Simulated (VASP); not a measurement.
# In3As (Pm-3m) in VASP: a series of runs

The runs below take In3As through relaxation of cell and atoms, single point, with PBE.

All numbers are computed with VASP 6.6.1; they aren't measurements. Logs are shortened: lines on timing, memory, paths and dates and some standing lists are left out, and cuts for length are marked.

### Step 1. The cell of the first run

The structure is cubic, space group Pm-3m (No. 221). Conventional cell: a = 5.100 Å, b = 5.100 Å, c = 5.100 Å, α = 90.00°, β = 90.00°, γ = 90.00°. As (site symmetry m-3m) has 6 In at 2.55 Å within 3.4 Å. Within 3.4 Å of In (site symmetry 4/mmm) lie 2 As at 2.55 Å.

### Step 2. Relaxation of cell and atoms, PBE

The input, INCAR:

```
PREC = Accurate ; ENCUT = 500
EDIFF = 1E-7 ; ISMEAR = 1
SIGMA = 0.02 ; LREAL = F
LASPH = T ; NELM = 120
ALGO = Normal ; ISIF = 3
LWAVE = F ; LCHARG = F
GGA = PE ; IBRION = 2
NSW = 80 ; EDIFFG = -0.02
GGA_COMPAT = F ; NELMIN = 4
```

The input, KPOINTS:

```
Automatic mesh
0
Gamma
  4 4 4
```

The input, POSCAR:

```
In3As
1.0
    5.1000000000      0.0000000000      0.0000000000
    0.0000000000      5.1000000000      0.0000000000
    0.0000000000      0.0000000000      5.1000000000
As In
1 3
Direct
    0.0000000000      0.0000000000      0.0000000000
    0.5000000000      0.0000000000      0.0000000000
    0.0000000000      0.0000000000      0.5000000000
    0.0000000000      0.5000000000      0.0000000000
```

Potentials or basis: VASP PAW PBE potentials, release 64 (As, In_d).

On the command line:

```console
cat potpaw_PBE.64/As/POTCAR potpaw_PBE.64/In_d/POTCAR > POTCAR
mpirun -np 1 vasp_std > vasp.out
```

OUTCAR:

```text
PREC = Accurate
   ENCUT = 500
   EDIFF = 1E-7
   ISMEAR = 1
   LREAL = F
   LASPH = T
   NELM = 120
   ISIF = 3
   GGA = PE
   IBRION = 2
   NSW = 80
   EDIFFG = -0.02
   NELMIN = 4

 ion  position               nearest neighbor table
   1  0.000  0.000  0.000-   2 2.55   3 2.55   4 2.55   3 2.55   4 2.55   2 2.55
   2  0.500  0.000  0.000-   1 2.55   1 2.55   4 3.61   3 3.61   4 3.61   3 3.61   3 3.61   4 3.61
                             3 3.61   4 3.61
   3  0.000  0.000  0.500-   1 2.55   1 2.55   4 3.61   2 3.61   2 3.61   4 3.61   4 3.61   4 3.61
                             2 3.61   2 3.61
   4  0.000  0.500  0.000-   1 2.55   1 2.55   3 3.61   3 3.61   2 3.61   2 3.61   3 3.61   3 3.61
                             2 3.61   2 3.61

  LATTYP: Found a simple cubic cell.
 ALAT       =     5.1000000000

  Lattice vectors:

 A1 = (   5.1000000000,   0.0000000000,   0.0000000000)
 A2 = (   0.0000000000,   5.1000000000,   0.0000000000)
 A3 = (   0.0000000000,   0.0000000000,   5.1000000000)

Analysis of symmetry for initial positions (statically):
=====================================================================
 Subroutine PRICEL returns:
 Original cell was already a primitive cell.

 Routine SETGRP: Setting up the symmetry group for a
 simple cubic supercell.

 Subroutine GETGRP returns: Found 48 space group operations
 (whereof 48 operations were pure point group operations)
 out of a pool of 48 trial point group operations.

The static configuration has the point symmetry O_h .

Analysis of symmetry for dynamics (positions and initial velocities):
=====================================================================
 Subroutine PRICEL returns:
 Original cell was already a primitive cell.

 Routine SETGRP: Setting up the symmetry group for a
 simple cubic supercell.

 Subroutine GETGRP returns: Found 48 space group operations
 (whereof 48 operations were pure point group operations)
 out of a pool of 48 trial point group operations.

The dynamic configuration has the point symmetry O_h .

 Subroutine INISYM returns: Found 48 space group operations
 (whereof 48 operations are pure point group operations),
 and found     1 'primitive' translations

----------------------------------------------------------------------------------------

                                     Primitive cell

  volume of cell :     132.6510

  direct lattice vectors                    reciprocal lattice vectors
     5.100000000  0.000000000  0.000000000     0.196078431  0.000000000  0.000000000
     0.000000000  5.100000000  0.000000000     0.000000000  0.196078431  0.000000000
     0.000000000  0.000000000  5.100000000     0.000000000  0.000000000  0.196078431

  length of vectors
     5.100000000  5.100000000  5.100000000     0.196078431  0.196078431  0.196078431

  position of ions in fractional coordinates (direct lattice)
     0.000000000  0.000000000  0.000000000
     0.500000000  0.000000000  0.000000000
     0.000000000  0.000000000  0.500000000
     0.000000000  0.500000000  0.000000000

  ion indices of the primitive-cell ions
   primitive index   ion index
                 1           1
                 2           2
                 3           3
                 4           4

----------------------------------------------------------------------------------------

 KPOINTS: Automatic mesh

Automatic generation of k-mesh.
 Grid dimensions read from file:
 generate k-points for:    4    4    4

 Generating k-lattice:

  Cartesian coordinates                     Fractional coordinates (reciprocal lattice)
     0.049019608  0.000000000  0.000000000     0.250000000  0.000000000  0.000000000
     0.000000000  0.049019608  0.000000000     0.000000000  0.250000000  0.000000000
     0.000000000  0.000000000  0.049019608     0.000000000  0.000000000  0.250000000

  Length of vectors
     0.049019608  0.049019608  0.049019608

  Shift w.r.t. Gamma in fractional coordinates (k-lattice)
     0.000000000  0.000000000  0.000000000

 Subroutine IBZKPT returns following result:
 ===========================================

 Found     10 irreducible k-points:

 Following reciprocal coordinates:
            Coordinates               Weight
  0.000000  0.000000  0.000000      1.000000
  0.250000  0.000000  0.000000      6.000000
  0.500000  0.000000  0.000000      3.000000
  0.250000  0.250000  0.000000     12.000000
  0.500000  0.250000  0.000000     12.000000
  0.500000  0.500000  0.000000      3.000000
  0.250000  0.250000  0.250000      8.000000
  0.500000  0.250000  0.250000     12.000000
  0.500000  0.500000  0.250000      6.000000
  0.500000  0.500000  0.500000      1.000000
   k-points           NKPTS =     10   k-points in BZ     NKDIM =     10   number of bands    NBANDS=     26
   number of dos      NEDOS =    301   number of ions     NIONS =      4
   total plane-waves  NPLWV =  64000
   dimension x,y,z NGX =    40 NGY =   40 NGZ =   40
   dimension x,y,z NGXF=    80 NGYF=   80 NGZF=   80
   ions per type =               1   3
   NGX,Y,Z   is equivalent  to a cutoff of  13.04, 13.04, 13.04 a.u.
   NGXF,Y,Z  is equivalent  to a cutoff of  26.08, 26.08, 26.08 a.u.
 SYSTEM =  unknown system
   PREC   = accura    normal or accurate (medium, high low for compatibility)
   ISTART =      0    job   : 0-new  1-cont  2-samecut
   ICHARG =      2    charge: 1-file 2-atom 10-const
   ISPIN  =      1    spin polarized calculation?
   LNONCOLLINEAR =      F non collinear calculations
   LSORBIT =      F    spin-orbit coupling
   LASPH  =      T    aspherical Exc in radial PAW
   ENCUT  =  500.0 eV  36.75 Ry    6.06 a.u.   9.30  9.30  9.30*2*pi/ulx,y,z
   NELM   =    120;   NELMIN=  4; NELMDL= -5     # of ELM steps
   EDIFF  = 0.1E-06   stopping-criterion for ELM
   LREAL  =      F    real-space projection
   EDIFFG = -.2E-01   stopping-criterion for IOM
   NSW    =     80    number of steps for IOM
   IBRION =      2    ionic relax: 0-MD 1-quasi-New 2-CG
   NFREE  =      1    steps in history (QN), initial steepest desc. (CG)
   ISIF   =      3    stress and relaxation
   ISYM   =      2    0-nonsym 1-usesym 2-fastsym
   POTIM  = 0.5000    time-step for ionic-motion
   TEBEG  =    0.0;   TEEND  =   0.0 temperature during run
   PSTRESS=    0.0 pullay stress
   NELECT =      44.0000    total number of electrons
   NUPDOWN=      -1.0000    fix difference up-down
   EMIN   =  10.00;   EMAX   =-10.00  energy-range for DOS
   EFERMI =   0.00;   METHOD = LEGACY
   ISMEAR =     1;   SIGMA  =   0.02  broadening in eV -4-tet -1-fermi 0-gaus
   EFERMI_NEDOS =   21; number of points for ismear=-14 and -15
   IALGO  =     38    algorithm
   IMIX   =      4    mixing-type and parameters
     AMIX     =   0.40;   BMIX     =  1.00
     AMIX_MAG =   1.60;   BMIX_MAG =  1.00
  volume/ion in A,a.u.               =      33.16       223.79
  Fermi-wavevector in a.u.,A,eV,Ry     =   1.133241  2.141515 17.473075  1.284235
  Thomas-Fermi vector in A             =   2.269943
   LORBIT       =      0    0 simple, 1 ext, 2 COOP (PROOUT), +10 PAW based schemes
   GGA     = PE    functional components
   LHFCALC =     F    Hartree Fock is set to
   AEXX    =    0.0000 exact exchange contribution
   IVDW    =     0    specifies the selected vdW correction
   LEPSILON=     F    determine dielectric tensor
   LRPA    =     F    only Hartree local field effects (RPA)
 conjugate gradient relaxation of ions
 non-spin polarized calculation
 Methfessel and Paxton  Order N= 1 SIGMA  =   0.02
  energy-cutoff  :      500.00
  volume of cell :      132.65
 maximum number of plane-waves:      3407
 NGX is ok and might be reduce to    40

--------------------------------------- Ionic step        1  -------------------------------------------

 number of electron      43.9999974 magnetization

 Free energy of the ion-electron system (eV)
  ---------------------------------------------------
  ext. energy  EPLUGINS =         0.00000000
  ---------------------------------------------------
  free energy    TOTEN  =        -8.84468945 eV

  energy without entropy =       -8.84363337  energy(sigma->0) =       -8.84433742

------------------------ aborting loop because EDIFF is reached ----------------------------------------

  FORCE on cell =-STRESS in cart. coord.  units (eV):
  Direction    XX          YY          ZZ          XY          YZ          ZX
  --------------------------------------------------------------------------------------
  -------------------------------------------------------------------------------------
  Total       10.5822048     10.5822048     10.5822048      0.0000000      0.0000000     -0.0000000
  in kB      127.8133491    127.8133491    127.8133491      0.0000000      0.0000000     -0.0000000
  external PRESSURE =     127.8133491 kB  Pullay stress =       0.0000000 kB

 VOLUME and BASIS-vectors are now :
 -----------------------------------------------------------------------------
  energy-cutoff  :      500.00
  volume of cell :      132.65
      direct lattice vectors                 reciprocal lattice vectors
     5.100000000  0.000000000  0.000000000     0.196078431  0.000000000  0.000000000
     0.000000000  5.100000000  0.000000000     0.000000000  0.196078431  0.000000000
     0.000000000  0.000000000  5.100000000     0.000000000  0.000000000  0.196078431
[... 39 lines left out ...]
 POSITION                                       TOTAL-FORCE (eV/Angst)
 -----------------------------------------------------------------------------------
      0.00000      0.00000      0.00000        -0.000000      0.000000      0.000000
      2.87545      0.00000     -0.00000        -0.000000      0.000000      0.000000
     -0.00000      0.00000      2.87545         0.000000     -0.000000      0.000000
      0.00000      2.87545      0.00000        -0.000000      0.000000      0.000000
 -----------------------------------------------------------------------------------
    total drift:                               -0.000000     -0.000000     -0.000000

  FREE ENERGIE OF THE ION-ELECTRON SYSTEM (eV)
  ---------------------------------------------------
  free  energy   TOTEN  =       -10.5377920778 eV

  energy  without entropy=      -10.5384256158  energy(sigma->0) =      -10.53800326

--------------------------------------- Ionic step        3  -------------------------------------------

 number of electron      44.0000048 magnetization

 Free energy of the ion-electron system (eV)
  ---------------------------------------------------
  ext. energy  EPLUGINS =         0.00000000
  ---------------------------------------------------
  free energy    TOTEN  =       -10.53956268 eV

  energy without entropy =      -10.54004781  energy(sigma->0) =      -10.53972439

 E-fermi :   1.9894     XC(G=0):  -7.1194

 val. band max:        1.9713757584   @ k =   0.5000   0.2500   0.2500
 cond. band min:       2.0268789542   @ k =   0.5000   0.5000   0.2500
 fundamental gap:      0.0555031959
 Fermi energy:         1.9894215849

 k-point     1 :       0.0000    0.0000    0.0000
  band No.  band energies     occupation
      1     -12.6281      2.00000
      2     -12.4763      2.00000
      3     -12.4763      2.00000
      4     -12.4609      2.00000
      5     -12.4609      2.00000
      6     -12.4609      2.00000
[... 18 lines left out ...]
     25       4.3799      0.00000
     26       4.8831      0.00000
[... 281 lines left out ...]
 POSITION                                       TOTAL-FORCE (eV/Angst)
 -----------------------------------------------------------------------------------
      0.00000      0.00000      0.00000        -0.000000      0.000000      0.000000
      2.86135      0.00000     -0.00000        -0.000000      0.000000      0.000000
     -0.00000      0.00000      2.86135         0.000000     -0.000000      0.000000
      0.00000      2.86135      0.00000        -0.000000      0.000000      0.000000
 -----------------------------------------------------------------------------------
    total drift:                               -0.000000     -0.000000     -0.000000

  FREE ENERGIE OF THE ION-ELECTRON SYSTEM (eV)
  ---------------------------------------------------
  free  energy   TOTEN  =       -10.5395626750 eV

  energy  without entropy=      -10.5400478055  energy(sigma->0) =      -10.53972439

 reached required accuracy - stopping structural energy minimisation
```

It took 1.9 min on 1 thread of Intel Xeon 8481C, shared host; peak memory 0.25 GiB.

Results:

```
Free energy                           : -10.5396 eV
Relaxed volume                        : 46.85 Å³/atom
Relaxed cell                          : a = 5.723 Å, b = 5.723 Å, c = 5.723 Å, α = 90.00°, β = 90.00°, γ = 90.00°
Space group after relaxing (to 0.1 Å) : Pm-3m (No. 221)
Energy gained by relaxing             : 423.7 meV/atom
Ionic steps                           : 3
Pressure after relaxing               : 0.0 GPa
Band gap on the k mesh                : zero (bands 22 and 23 overlap by 1.59 eV)
```

The path:
```tsv
step	energy change (eV)	largest force (eV/Å)	pressure (GPa)	volume (Å³)
1	0.0000	0.0000	12.78	132.65
2	-1.6931	0.0000	-0.25	190.20
3	-1.6949	0.0000	0.05	187.41
```

Final structure:
```xyz
4
Lattice="5.7227 0.0000 0.0000 0.0000 5.7227 0.0000 0.0000 0.0000 5.7227" Properties=species:S:1:pos:R:3 pbc="T T T"
As    0.0000    0.0000    0.0000
In    2.8613    0.0000    0.0000
In    0.0000    0.0000    2.8613
In    0.0000    2.8613    0.0000
```

Caveat: the volume moved by over 15 % at a fixed basis, so the end points are rough; spin-orbit coupling is left out, which moves the levels of the heavy elements.

[end of part 1 of 2]

The gap in the log of VASP goes by the Fermi energy; the results here count the filled bands.